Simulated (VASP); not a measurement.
# Ga3P (Pm-3m) in VASP: relaxation of cell and atoms with PBE

Aim: the relaxation of cell and atoms of Ga3P with PBE.

All numbers are computed with VASP 6.6.1; they aren't measurements. Logs are shortened: lines on timing, memory, paths and dates and some standing lists are left out, and cuts for length are marked.

### 1 The cell of the first run

The structure is cubic, space group Pm-3m (No. 221). The conventional cell has a = 4.269 Å, b = 4.269 Å, c = 4.269 Å, α = 90.00°, β = 90.00°, γ = 90.00°. Within 4.0 Å of Ga (site symmetry 4/mmm) lie 8 Ga at 3.02 Å and 4 P at 3.02 Å. Within 4.0 Å of P (site symmetry m-3m) lie 12 Ga at 3.02 Å.

The cell was generated, and may not be a known phase.

### 2 Relaxation of cell and atoms, PBE

INCAR

```
SYSTEM = Ga3P
PREC = Accurate
ENCUT = 500
EDIFF = 1E-7
ISMEAR = 0
SIGMA = 0.2
LREAL = .False.
LASPH = .True.
NELM = 120
ALGO = Normal
ISIF = 3
LWAVE = .False.
LCHARG = .False.
GGA = PE
IBRION = 2
NSW = 36
EDIFFG = -0.08
GGA_COMPAT = .False.
NELMIN = 4
```

KPOINTS

```
Automatic mesh
0
Gamma
  5 5 5
  0 0 0
```

POSCAR

```
Ga3P
1.0
    4.2685957300      0.0000000000      0.0000000000
    0.0000000000      4.2685957300      0.0000000000
    0.0000000000      0.0000000000      4.2685957300
Ga P
3 1
Direct
    0.0000000000      0.5000000000      0.5000000000
    0.5000000000      0.0000000000      0.5000000000
    0.5000000000      0.5000000000      0.0000000000
    0.0000000000      0.0000000000      0.0000000000
```

Potentials or basis: VASP PAW PBE potentials, release 64 (Ga_d, P).

Started as:

```
$ cat potpaw_PBE.64/Ga_d/POTCAR potpaw_PBE.64/P/POTCAR > POTCAR
$ mpirun -np 1 vasp_std > vasp.out
```

OUTCAR:

```text
SYSTEM = Ga3P
   PREC = Accurate
   ENCUT = 500
   EDIFF = 1E-7
   ISMEAR = 0
   LREAL = .False.
   LASPH = .True.
   NELM = 120
   ISIF = 3
   GGA = PE
   IBRION = 2
   NSW = 36
   EDIFFG = -0.08
   NELMIN = 4

 ion  position               nearest neighbor table
   1  0.000  0.500  0.500-
   2  0.500  0.000  0.500-
   3  0.500  0.500  0.000-
   4  0.000  0.000  0.000-

  LATTYP: Found a simple cubic cell.
 ALAT       =     4.2685957300

  Lattice vectors:

 A1 = (   4.2685957300,   0.0000000000,   0.0000000000)
 A2 = (   0.0000000000,   4.2685957300,   0.0000000000)
 A3 = (   0.0000000000,   0.0000000000,   4.2685957300)

Analysis of symmetry for initial positions (statically):
=====================================================================
 Subroutine PRICEL returns:
 Original cell was already a primitive cell.

 Routine SETGRP: Setting up the symmetry group for a
 simple cubic supercell.

 Subroutine GETGRP returns: Found 48 space group operations
 (whereof 48 operations were pure point group operations)
 out of a pool of 48 trial point group operations.

The static configuration has the point symmetry O_h .

Analysis of symmetry for dynamics (positions and initial velocities):
=====================================================================
 Subroutine PRICEL returns:
 Original cell was already a primitive cell.

 Routine SETGRP: Setting up the symmetry group for a
 simple cubic supercell.

 Subroutine GETGRP returns: Found 48 space group operations
 (whereof 48 operations were pure point group operations)
 out of a pool of 48 trial point group operations.

The dynamic configuration has the point symmetry O_h .

 Subroutine INISYM returns: Found 48 space group operations
 (whereof 48 operations are pure point group operations),
 and found     1 'primitive' translations

----------------------------------------------------------------------------------------

                                     Primitive cell

  volume of cell :      77.7777

  direct lattice vectors                    reciprocal lattice vectors
     4.268595730  0.000000000  0.000000000     0.234269081  0.000000000  0.000000000
     0.000000000  4.268595730  0.000000000     0.000000000  0.234269081  0.000000000
     0.000000000  0.000000000  4.268595730     0.000000000  0.000000000  0.234269081

  length of vectors
     4.268595730  4.268595730  4.268595730     0.234269081  0.234269081  0.234269081

  position of ions in fractional coordinates (direct lattice)
     0.000000000  0.500000000  0.500000000
     0.500000000  0.000000000  0.500000000
     0.500000000  0.500000000  0.000000000
     0.000000000  0.000000000  0.000000000

  ion indices of the primitive-cell ions
   primitive index   ion index
                 1           1
                 2           2
                 3           3
                 4           4

----------------------------------------------------------------------------------------

 KPOINTS: Automatic mesh

Automatic generation of k-mesh.
 Grid dimensions read from file:
 generate k-points for:    5    5    5

 Generating k-lattice:

  Cartesian coordinates                     Fractional coordinates (reciprocal lattice)
     0.046853816  0.000000000  0.000000000     0.200000000  0.000000000  0.000000000
     0.000000000  0.046853816  0.000000000     0.000000000  0.200000000  0.000000000
     0.000000000  0.000000000  0.046853816     0.000000000  0.000000000  0.200000000

  Length of vectors
     0.046853816  0.046853816  0.046853816

  Shift w.r.t. Gamma in fractional coordinates (k-lattice)
     0.000000000  0.000000000  0.000000000

 Subroutine IBZKPT returns following result:
 ===========================================

 Found     10 irreducible k-points:

 Following reciprocal coordinates:
            Coordinates               Weight
  0.000000  0.000000  0.000000      1.000000
  0.200000  0.000000  0.000000      6.000000
  0.400000  0.000000  0.000000      6.000000
  0.200000  0.200000  0.000000     12.000000
  0.400000  0.200000  0.000000     24.000000
  0.400000  0.400000  0.000000     12.000000
  0.200000  0.200000  0.200000      8.000000
  0.400000  0.200000  0.200000     24.000000
  0.400000  0.400000  0.200000     24.000000
  0.400000  0.400000  0.400000      8.000000
   k-points           NKPTS =     10   k-points in BZ     NKDIM =     10   number of bands    NBANDS=     26
   number of dos      NEDOS =    301   number of ions     NIONS =      4
   total plane-waves  NPLWV =  32768
   dimension x,y,z NGX =    32 NGY =   32 NGZ =   32
   dimension x,y,z NGXF=    64 NGYF=   64 NGZF=   64
   ions per type =               3   1
   NGX,Y,Z   is equivalent  to a cutoff of  12.46, 12.46, 12.46 a.u.
   NGXF,Y,Z  is equivalent  to a cutoff of  24.93, 24.93, 24.93 a.u.
 SYSTEM =  Ga3P
   PREC   = accura    normal or accurate (medium, high low for compatibility)
   ISTART =      0    job   : 0-new  1-cont  2-samecut
   ICHARG =      2    charge: 1-file 2-atom 10-const
   ISPIN  =      1    spin polarized calculation?
   LNONCOLLINEAR =      F non collinear calculations
   LSORBIT =      F    spin-orbit coupling
   LASPH  =      T    aspherical Exc in radial PAW
   ENCUT  =  500.0 eV  36.75 Ry    6.06 a.u.   7.78  7.78  7.78*2*pi/ulx,y,z
   NELM   =    120;   NELMIN=  4; NELMDL= -5     # of ELM steps
   EDIFF  = 0.1E-06   stopping-criterion for ELM
   LREAL  =      F    real-space projection
   EDIFFG = -.8E-01   stopping-criterion for IOM
   NSW    =     36    number of steps for IOM
   IBRION =      2    ionic relax: 0-MD 1-quasi-New 2-CG
   NFREE  =      1    steps in history (QN), initial steepest desc. (CG)
   ISIF   =      3    stress and relaxation
   ISYM   =      2    0-nonsym 1-usesym 2-fastsym
   POTIM  = 0.5000    time-step for ionic-motion
   TEBEG  =    0.0;   TEEND  =   0.0 temperature during run
   PSTRESS=    0.0 pullay stress
   NELECT =      44.0000    total number of electrons
   NUPDOWN=      -1.0000    fix difference up-down
   EMIN   =  10.00;   EMAX   =-10.00  energy-range for DOS
   EFERMI =   0.00;   METHOD = LEGACY
   ISMEAR =     0;   SIGMA  =   0.20  broadening in eV -4-tet -1-fermi 0-gaus
   EFERMI_NEDOS =   21; number of points for ismear=-14 and -15
   IALGO  =     38    algorithm
   IMIX   =      4    mixing-type and parameters
     AMIX     =   0.40;   BMIX     =  1.00
     AMIX_MAG =   1.60;   BMIX_MAG =  1.00
  volume/ion in A,a.u.               =      19.44       131.22
  Fermi-wavevector in a.u.,A,eV,Ry     =   1.353965  2.558622 24.942480  1.833221
  Thomas-Fermi vector in A             =   2.481176
   LORBIT       =      0    0 simple, 1 ext, 2 COOP (PROOUT), +10 PAW based schemes
   GGA     = PE    functional components
   LHFCALC =     F    Hartree Fock is set to
   AEXX    =    0.0000 exact exchange contribution
   IVDW    =     0    specifies the selected vdW correction
   LEPSILON=     F    determine dielectric tensor
   LRPA    =     F    only Hartree local field effects (RPA)
 conjugate gradient relaxation of ions
 non-spin polarized calculation
 Gauss-broadening in eV      SIGMA  =   0.20
  energy-cutoff  :      500.00
  volume of cell :       77.78
 maximum number of plane-waves:      1993
 NGX is ok and might be reduce to    32

--------------------------------------- Ionic step        1  -------------------------------------------

 number of electron      43.9999984 magnetization

 Free energy of the ion-electron system (eV)
  ---------------------------------------------------
  ext. energy  EPLUGINS =         0.00000000
  ---------------------------------------------------
  free energy    TOTEN  =       -13.29839374 eV

  energy without entropy =      -13.23122113  energy(sigma->0) =      -13.26480744

------------------------ aborting loop because EDIFF is reached ----------------------------------------

  FORCE on cell =-STRESS in cart. coord.  units (eV):
  Direction    XX          YY          ZZ          XY          YZ          ZX
  --------------------------------------------------------------------------------------
  -------------------------------------------------------------------------------------
  Total       -0.7801438     -0.7801438     -0.7801438      0.0000000      0.0000000     -0.0000000
  in kB      -16.0705297    -16.0705297    -16.0705297      0.0000000      0.0000000     -0.0000000
  external PRESSURE =     -16.0705297 kB  Pullay stress =       0.0000000 kB

 VOLUME and BASIS-vectors are now :
 -----------------------------------------------------------------------------
  energy-cutoff  :      500.00
  volume of cell :       77.78
      direct lattice vectors                 reciprocal lattice vectors
     4.268595730  0.000000000  0.000000000     0.234269081  0.000000000  0.000000000
     0.000000000  4.268595730  0.000000000     0.000000000  0.234269081  0.000000000
     0.000000000  0.000000000  4.268595730     0.000000000  0.000000000  0.234269081

 POSITION                                       TOTAL-FORCE (eV/Angst)
 -----------------------------------------------------------------------------------
      0.00000      2.13430      2.13430         0.000000      0.000000      0.000000
      2.13430      0.00000      2.13430         0.000000      0.000000      0.000000
      2.13430      2.13430      0.00000         0.000000      0.000000      0.000000
      0.00000      0.00000      0.00000         0.000000      0.000000      0.000000
 -----------------------------------------------------------------------------------
    total drift:                                0.000000     -0.000000     -0.000000

  FREE ENERGIE OF THE ION-ELECTRON SYSTEM (eV)
  ---------------------------------------------------
  free  energy   TOTEN  =       -13.2983937407 eV

  energy  without entropy=      -13.2312211305  energy(sigma->0) =      -13.26480744

--------------------------------------- Ionic step        2  -------------------------------------------

 number of electron      43.9999975 magnetization

 Free energy of the ion-electron system (eV)
  ---------------------------------------------------
  ext. energy  EPLUGINS =         0.00000000
  ---------------------------------------------------
  free energy    TOTEN  =       -13.31250001 eV

  energy without entropy =      -13.24248764  energy(sigma->0) =      -13.27749383

 E-fermi :   5.7541     XC(G=0): -10.8184

 val. band max:        5.7258465680   @ k =   0.4000   0.0000   0.0000
 cond. band min:       5.7887280691   @ k =   0.4000   0.0000   0.0000
 fundamental gap:      0.0628815011
 Fermi energy:         5.7541261442

 k-point     1 :       0.0000    0.0000    0.0000
  band No.  band energies     occupation
      1      -9.2926      2.00000
      2      -9.2706      2.00000
      3      -9.2706      2.00000
      4      -9.2706      2.00000
      5      -9.1731      2.00000
      6      -9.1731      2.00000
[... 18 lines left out ...]
     25       8.2824      0.00000
     26      10.8341      0.00000

 k-point     2 :       0.2000    0.0000    0.0000
  band No.  band energies     occupation
      1      -9.2653      2.00000
      2      -9.2647      2.00000
      3      -9.2429      2.00000
      4      -9.2429      2.00000
      5      -9.1684      2.00000
      6      -9.1524      2.00000
[... 18 lines left out ...]
     25       7.5163      0.00000
[... 202 lines left out ...]
     25       9.7146      0.00000
     26       9.8197      0.00000

 k-point    10 :       0.4000    0.4000    0.4000
  band No.  band energies     occupation
      1      -9.2464      2.00000
      2      -9.2110      2.00000
      3      -9.1913      2.00000
      4      -9.1913      2.00000
      5      -9.1610      2.00000
      6      -9.1610      2.00000
[... 18 lines left out ...]
     25      10.9066      0.00000
     26      10.9066      0.00000

------------------------ aborting loop because EDIFF is reached ----------------------------------------

  FORCE on cell =-STRESS in cart. coord.  units (eV):
  Direction    XX          YY          ZZ          XY          YZ          ZX
  --------------------------------------------------------------------------------------
  -------------------------------------------------------------------------------------
  Total       -0.2120898     -0.2120898     -0.2120898      0.0000000      0.0000000     -0.0000000
  in kB       -4.4946127     -4.4946127     -4.4946127      0.0000000      0.0000000     -0.0000000
  external PRESSURE =      -4.4946127 kB  Pullay stress =       0.0000000 kB

 VOLUME and BASIS-vectors are now :
 -----------------------------------------------------------------------------
  energy-cutoff  :      500.00
  volume of cell :       75.60
      direct lattice vectors                 reciprocal lattice vectors
     4.228432289  0.000000000 -0.000000000     0.236494268 -0.000000000  0.000000000
     0.000000000  4.228432289  0.000000000    -0.000000000  0.236494268 -0.000000000
    -0.000000000  0.000000000  4.228432289     0.000000000 -0.000000000  0.236494268

 POSITION                                       TOTAL-FORCE (eV/Angst)
 -----------------------------------------------------------------------------------
     -0.00000      2.11422      2.11422        -0.000000      0.000000      0.000000
      2.11422      0.00000      2.11422         0.000000      0.000000      0.000000
      2.11422      2.11422     -0.00000         0.000000     -0.000000     -0.000000
      0.00000      0.00000      0.00000         0.000000     -0.000000      0.000000
 -----------------------------------------------------------------------------------
    total drift:                                0.000000     -0.000000     -0.000000

  FREE ENERGIE OF THE ION-ELECTRON SYSTEM (eV)
  ---------------------------------------------------
  free  energy   TOTEN  =       -13.3125000072 eV

  energy  without entropy=      -13.2424876443  energy(sigma->0) =      -13.27749383

 reached required accuracy - stopping structural energy minimisation
```

It took 44 s on 1 thread of Intel Xeon 8481C, shared host; peak memory 0.18 GiB.

Results:

| Property | Result |
| --- | --- |
| Free energy | -13.3125 eV |
| Relaxed volume | 18.90 Å³/atom |
| Relaxed cell | a = 4.228 Å, b = 4.228 Å, c = 4.228 Å, α = 90.00°, β = 90.00°, γ = 90.00° |
| Space group after relaxing (to 0.1 Å) | Pm-3m (No. 221) |
| Energy gained by relaxing | 3.5 meV/atom |
| Ionic steps | 2 |
| Pressure after relaxing | -0.4 GPa |
| Band gap on the k mesh | zero (bands 22 and 23 overlap by 2.63 eV) |

Step by step:
```
step  energy change (eV)  largest force (eV/Å)  pressure (GPa)  volume (Å³)
   1              0.0000                0.0000           -1.61        77.78
   2             -0.0141                0.0000           -0.45        75.60
```

Final structure:
```xyz
4
Lattice="4.2284 0.0000 0.0000 0.0000 4.2284 0.0000 0.0000 0.0000 4.2284" Properties=species:S:1:pos:R:3 pbc="T T T"
Ga    0.0000    2.1142    2.1142
Ga    2.1142    0.0000    2.1142
Ga    2.1142    2.1142    0.0000
P     0.0000    0.0000    0.0000
```

The gap in the log of VASP goes by the Fermi energy; the results here count the filled bands.